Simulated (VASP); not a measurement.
# CdS (I-4m2) in VASP: single point with HSE06

Aim: the single point of CdS with HSE06.

Program: VASP 6.6.1. These are calculated values, not measurements. Logs are shortened: lines on timing, memory, paths and dates and some standing lists are left out, and cuts for length are marked.

## Step 1: The cell of the first run

Symmetry: I-4m2, No. 119, tetragonal system. The conventional cell has a = 4.157 Å, b = 4.157 Å, c = 5.849 Å, α = 90.00°, β = 90.00°, γ = 90.00°. Within 3.4 Å of Cd (site symmetry -4m2) lie 4 S at 2.54 Å. S (site symmetry -4m2) has 4 Cd at 2.54 Å within 3.4 Å.

## Step 2: Single point, HSE06 (uniaxial z strain -0.5%)

Input file POSCAR:

```
CdS
1.0
    0.0000000000      2.9392148426      2.9245187684
    2.9392148426      0.0000000000      2.9245187684
    2.9392148426      2.9392148426      0.0000000000
Cd S
1 1
Direct
    0.0000000000      0.0000000000      0.0000000000
    0.2500000000      0.2500000000      0.2500000000
```

Input file INCAR.step1:

```
SYSTEM = CdS
PREC = Accurate
ENCUT = 520
EDIFF = 1E-5
ISMEAR = 0
SIGMA = 0.01
LREAL = .FALSE.
LASPH = .TRUE.
NELM = 80
ALGO = Normal
ISIF = 2
LWAVE = .TRUE.
GGA = PE
NBANDS = 16
KPAR = 4
```

Input file INCAR.step2:

```
SYSTEM = CdS
PREC = Accurate
ENCUT = 520
EDIFF = 1E-6
ISMEAR = 0
SIGMA = 0.01
LREAL = .FALSE.
LASPH = .TRUE.
NELM = 80
ALGO = Normal
ISIF = 2
LWAVE = .FALSE.
LCHARG = .TRUE.
GGA = PE
LHFCALC = .TRUE.
HFSCREEN = 0.2079
PRECFOCK = Normal
LVHAR = .TRUE.
ISTART = 1
NBANDS = 16
KPAR = 4
```

Input file KPOINTS:

```
regular mesh
0
G
  6 6 6
  0 0 0
```

Potentials or basis: VASP PAW PBE potentials, release 64 (Cd, S).

Run with:

```
> cat potpaw_PBE.64/Cd/POTCAR potpaw_PBE.64/S/POTCAR > POTCAR
> cp INCAR.step1 INCAR
> mpirun -np 4 vasp_std > vasp.out
> cp INCAR.step2 INCAR
> mpirun -np 4 vasp_std > vasp.out
```

OUTCAR:

```text
SYSTEM = CdS
   PREC = Accurate
   ENCUT = 520
   EDIFF = 1E-6
   ISMEAR = 0
   LREAL = .FALSE.
   LASPH = .TRUE.
   NELM = 80
   ISIF = 2
   GGA = PE
   LHFCALC = .TRUE.
   HFSCREEN = 0.2079
   PRECFOCK = Normal
   ISTART = 1

 ion  position               nearest neighbor table
   1  0.000  0.000  0.000-   2 2.54   2 2.54   2 2.54   2 2.54
   2  0.250  0.250  0.250-   1 2.54   1 2.54   1 2.54   1 2.54

  LATTYP: Found a body centered tetragonal cell.
 ALAT       =     4.1566774931
 C/A-ratio  =     1.4071424946

  Lattice vectors:

 A1 = (   0.0000000000,  -2.9392148426,  -2.9245187684)
 A2 = (   0.0000000000,   2.9392148426,  -2.9245187684)
 A3 = (   2.9392148426,   0.0000000000,   2.9245187684)

Analysis of symmetry for initial positions (statically):
=====================================================================
 Subroutine PRICEL returns:
 Original cell was already a primitive cell.

 Routine SETGRP: Setting up the symmetry group for a
 body centered tetragonal supercell.

 Subroutine GETGRP returns: Found  8 space group operations
 (whereof  8 operations were pure point group operations)
 out of a pool of 16 trial point group operations.

The static configuration has the point symmetry D_2d.

Analysis of symmetry for dynamics (positions and initial velocities):
=====================================================================
 Subroutine PRICEL returns:
 Original cell was already a primitive cell.

 Routine SETGRP: Setting up the symmetry group for a
 body centered tetragonal supercell.

 Subroutine GETGRP returns: Found  8 space group operations
 (whereof  8 operations were pure point group operations)
 out of a pool of 16 trial point group operations.

The dynamic configuration has the point symmetry D_2d.

 Subroutine INISYM returns: Found  8 space group operations
 (whereof  8 operations are pure point group operations),
 and found     1 'primitive' translations

----------------------------------------------------------------------------------------

                                     Primitive cell

  volume of cell :      50.5297

  direct lattice vectors                    reciprocal lattice vectors
     0.000000000  2.939214843  2.924518768    -0.170113458  0.170113458  0.170968299
     2.939214843  0.000000000  2.924518768     0.170113458 -0.170113458  0.170968299
     2.939214843  2.939214843  0.000000000     0.170113458  0.170113458 -0.170968299

  length of vectors
     4.146298822  4.146298822  4.156677493     0.295139520  0.295139520  0.295139520

  position of ions in fractional coordinates (direct lattice)
     0.000000000  0.000000000  0.000000000
     0.250000000  0.250000000  0.250000000

  ion indices of the primitive-cell ions
   primitive index   ion index
                 1           1
                 2           2

----------------------------------------------------------------------------------------

 KPOINTS: regular mesh

Automatic generation of k-mesh.
 Grid dimensions read from file:
 generate k-points for:    6    6    6

 Generating k-lattice:

  Cartesian coordinates                     Fractional coordinates (reciprocal lattice)
    -0.028352243  0.028352243  0.028494717     0.166666667  0.000000000  0.000000000
     0.028352243 -0.028352243  0.028494717     0.000000000  0.166666667  0.000000000
     0.028352243  0.028352243 -0.028494717     0.000000000  0.000000000  0.166666667

  Length of vectors
     0.049189920  0.049189920  0.049189920

  Shift w.r.t. Gamma in fractional coordinates (k-lattice)
     0.000000000  0.000000000  0.000000000

 Subroutine IBZKPT returns following result:
 ===========================================

 Found     30 irreducible k-points:

 Following reciprocal coordinates:
            Coordinates               Weight
  0.000000  0.000000  0.000000      1.000000
  0.166667  0.000000  0.000000      8.000000
  0.333333  0.000000  0.000000      8.000000
  0.500000  0.000000  0.000000      4.000000
  0.166667  0.166667  0.000000      2.000000
  0.333333  0.166667  0.000000      8.000000
[... 16 lines left out ...]
  0.333333  0.000000  0.333333      4.000000
  0.500000  0.000000  0.333333     16.000000
 [... further k-points ...]
   k-points           NKPTS =     30   k-points in BZ     NKDIM =    216   number of bands    NBANDS=     16
   number of dos      NEDOS =    301   number of ions     NIONS =      2
   total plane-waves  NPLWV =  32768
   dimension x,y,z NGX =    32 NGY =   32 NGZ =   32
   dimension x,y,z NGXF=    64 NGYF=   64 NGZF=   64
   ions per type =               1   1
   NGX,Y,Z   is equivalent  to a cutoff of  12.83, 12.83, 12.80 a.u.
   NGXF,Y,Z  is equivalent  to a cutoff of  25.66, 25.66, 25.60 a.u.
 SYSTEM =  CdS
   PREC   = accura    normal or accurate (medium, high low for compatibility)
   ISTART =      1    job   : 0-new  1-cont  2-samecut
   ICHARG =      0    charge: 1-file 2-atom 10-const
   ISPIN  =      1    spin polarized calculation?
   LNONCOLLINEAR =      F non collinear calculations
   LSORBIT =      F    spin-orbit coupling
   LASPH  =      T    aspherical Exc in radial PAW
   ENCUT  =  520.0 eV  38.22 Ry    6.18 a.u.   7.71  7.71  7.73*2*pi/ulx,y,z
   NELM   =     80;   NELMIN=  2; NELMDL=  0     # of ELM steps
   EDIFF  = 0.1E-05   stopping-criterion for ELM
   LREAL  =      F    real-space projection
   EDIFFG = 0.1E-04   stopping-criterion for IOM
   NSW    =      0    number of steps for IOM
   IBRION =     -1    ionic relax: 0-MD 1-quasi-New 2-CG
   NFREE  =      0    steps in history (QN), initial steepest desc. (CG)
   ISIF   =      2    stress and relaxation
   ISYM   =      3    0-nonsym 1-usesym 2-fastsym
   POTIM  = 0.5000    time-step for ionic-motion
   TEBEG  =    0.0;   TEEND  =   0.0 temperature during run
   PSTRESS=    0.0 pullay stress
   NELECT =      18.0000    total number of electrons
   NUPDOWN=      -1.0000    fix difference up-down
   EMIN   =  10.00;   EMAX   =-10.00  energy-range for DOS
   EFERMI =   0.00;   METHOD = LEGACY
   ISMEAR =     0;   SIGMA  =   0.01  broadening in eV -4-tet -1-fermi 0-gaus
   EFERMI_NEDOS =   21; number of points for ismear=-14 and -15
   IALGO  =     38    algorithm
   IMIX   =      1    mixing-type and parameters
     AMIX     =   0.40;   BMIX     =  1.00
     AMIX_MAG =   1.60;   BMIX_MAG =  1.00
  volume/ion in A,a.u.               =      25.26       170.50
  Fermi-wavevector in a.u.,A,eV,Ry     =   1.160513  2.193051 18.324193  1.346790
  Thomas-Fermi vector in A             =   2.297095
   LORBIT       =      0    0 simple, 1 ext, 2 COOP (PROOUT), +10 PAW based schemes
   GGA     = PE    functional components
   LHFCALC =     T    Hartree Fock is set to
   PRECFOCK=normal    Normal, Fast or Accurate (Low or Medium for compatibility)
   ENCUT4O =  -1.0   cutoff for four orbital integrals eV
   NKREDX  =     1    reduce k-point grid by
   NKREDY  =     1    reduce k-point grid by
   NKREDZ  =     1    reduce k-point grid by
   AEXX    =    0.2500 exact exchange contribution
   HFSCREEN=    0.2079 screening length (either q_TF or 0.3 A-1)
   HFSCREENC=   0.2079 screening length for correlation (either q_TF or 0.3 A-1)
   ENCUTFOCK=  -1.0 apply spherical cutoff to Coloumb kernel
   IVDW    =     0    specifies the selected vdW correction
   LEPSILON=     F    determine dielectric tensor
   LRPA    =     F    only Hartree local field effects (RPA)
 non-spin polarized calculation
 Gauss-broadening in eV      SIGMA  =   0.01
  energy-cutoff  :      520.00
  volume of cell :       50.53
 maximum number of plane-waves:      1376
  NGX = 24; NGY = 24; NGZ = 24

 number of electron      18.0000005 magnetization

 Free energy of the ion-electron system (eV)
  ---------------------------------------------------
  ext. energy  EPLUGINS =         0.00000000
  ---------------------------------------------------
  free energy    TOTEN  =        -7.61921210 eV

  energy without entropy =       -7.61921210  energy(sigma->0) =       -7.61921210

 E-fermi :   0.6081     XC(G=0):  -7.5257

 val. band max:        0.5218487548   @ k =   0.0000   0.0000   0.0000
 cond. band min:       2.6346803755   @ k =   0.0000   0.0000   0.0000
 fundamental gap:      2.1128316207
 Fermi energy:         0.6081005541

 k-point     1 :       0.0000    0.0000    0.0000
  band No.  band energies     occupation
      1     -12.9334      2.00000
      2      -8.2832      2.00000
      3      -8.2832      2.00000
      4      -8.2804      2.00000
      5      -7.8238      2.00000
      6      -7.8223      2.00000
[... 8 lines left out ...]
     15      13.2343      0.00000
     16      13.3075      0.00000

 k-point     2 :       0.1667    0.0000    0.0000
  band No.  band energies     occupation
      1     -12.8235      2.00000
      2      -8.2474      2.00000
      3      -8.2455      2.00000
      4      -8.1702      2.00000
      5      -7.8242      2.00000
      6      -7.8234      2.00000
[... 8 lines left out ...]
     15      12.4225      0.00000
     16      13.4769      0.00000

 k-point     3 :       0.3333    0.0000    0.0000
  band No.  band energies     occupation
      1     -12.6051      2.00000
      2      -8.1885      2.00000
      3      -8.1860      2.00000
      4      -7.8096      2.00000
      5      -7.8083      2.00000
      6      -7.7841      2.00000
[... 8 lines left out ...]
     15      12.8725      0.00000
     16      12.8739      0.00000

 k-point     4 :       0.5000    0.0000    0.0000
  band No.  band energies     occupation
      1     -12.4979      2.00000
      2      -8.1678      2.00000
      3      -8.1648      2.00000
      4      -7.7917      2.00000
      5      -7.7894      2.00000
      6      -7.4233      2.00000
[... 8 lines left out ...]
     15      14.4267      0.00000
     16      14.4583      0.00000
[... 324 lines left out ...]
 k-point    22 :      -0.3333    0.5000    0.1667
  band No.  band energies     occupation
      1     -12.3657      2.00000
      2      -8.0494      2.00000
      3      -8.0287      2.00000
      4      -7.9006      2.00000
      5      -7.7839      2.00000
      6      -7.2052      2.00000
[... 8 lines left out ...]
     15      15.1214      0.00000
     16      15.1625      0.00000

 k-point    23 :       0.3333    0.0000    0.3333
  band No.  band energies     occupation
      1     -12.5025      2.00000
      2      -8.0492      2.00000
      3      -8.0448      2.00000
      4      -8.0324      2.00000
      5      -7.7646      2.00000
      6      -7.6811      2.00000
[... 8 lines left out ...]
     15      13.9698      0.00000
     16      17.1867      0.00000

 k-point    24 :       0.5000    0.0000    0.3333
  band No.  band energies     occupation
      1     -12.3999      2.00000
      2      -8.0704      2.00000
      3      -8.0046      2.00000
      4      -7.9467      2.00000
      5      -7.7645      2.00000
      6      -7.3605      2.00000
[... 8 lines left out ...]
     15      14.6468      0.00000
     16      15.5984      0.00000

 [... further k-points ...]

------------------------ aborting loop because EDIFF is reached ----------------------------------------

  FORCE on cell =-STRESS in cart. coord.  units (eV):
  Direction    XX          YY          ZZ          XY          YZ          ZX
  --------------------------------------------------------------------------------------
  -------------------------------------------------------------------------------------
  Total        0.2470297      0.2470297      0.2784557      0.0000000      0.0000000      0.0000000
  in kB        7.8327205      7.8327205      8.8291653      0.0000000      0.0000000      0.0000000
  external PRESSURE =       8.1648688 kB  Pullay stress =       0.0000000 kB

 VOLUME and BASIS-vectors are now :
 -----------------------------------------------------------------------------
  energy-cutoff  :      520.00
  volume of cell :       50.53
      direct lattice vectors                 reciprocal lattice vectors
     0.000000000  2.939214843  2.924518768    -0.170113458  0.170113458  0.170968299
     2.939214843  0.000000000  2.924518768     0.170113458 -0.170113458  0.170968299
     2.939214843  2.939214843  0.000000000     0.170113458  0.170113458 -0.170968299

 POSITION                                       TOTAL-FORCE (eV/Angst)
 -----------------------------------------------------------------------------------
      0.00000      0.00000      0.00000         0.000000      0.000000     -0.000000
      1.46961      1.46961      1.46226         0.000000      0.000000      0.000000
 -----------------------------------------------------------------------------------
    total drift:                               -0.000002      0.000001      0.000001

  FREE ENERGIE OF THE ION-ELECTRON SYSTEM (eV)
  ---------------------------------------------------
  free  energy   TOTEN  =        -7.6192121013 eV

  energy  without entropy=       -7.6192121013  energy(sigma->0) =       -7.61921210
```

It took 21 min on 4 MPI ranks of Intel Xeon Platinum 8259CL at 2.50GHz (Skylake/Cascade Lake), shared host; peak memory 0.3 GiB.

What came out:

```yaml
Free_energy: -7.6192 eV
Pressure: 0.8 GPa
Band_gap_on_the_k_mesh: 2.11 eV
```

Levels at points of the mesh, in eV from the valence-band top:
```csv
k point,band 6,band 7,band 8,band 9,band 10,band 11,band 12,band 13
"(0.00, 0.00, 0.00)",-8.34,-0.01,-0.01,0.00,2.11,7.70,7.70,7.70
"(0.50, 0.00, 0.00)",-7.95,-4.59,-0.80,-0.78,4.07,8.12,8.16,8.61
"(0.50, 0.50, 0.00)",-7.85,-4.12,-1.97,-1.97,4.45,5.41,10.49,12.14
"(0.50, 0.00, 0.50)",-7.86,-4.15,-1.95,-1.94,4.47,5.45,10.43,12.13
```

Caveat: the cell differs from its parent crystal (uniaxial z strain -0.5%); the structure was generated, so it needn't be the stable form of CdS; the PAW data sets were made with another functional, which shifts forces and pressure a little.
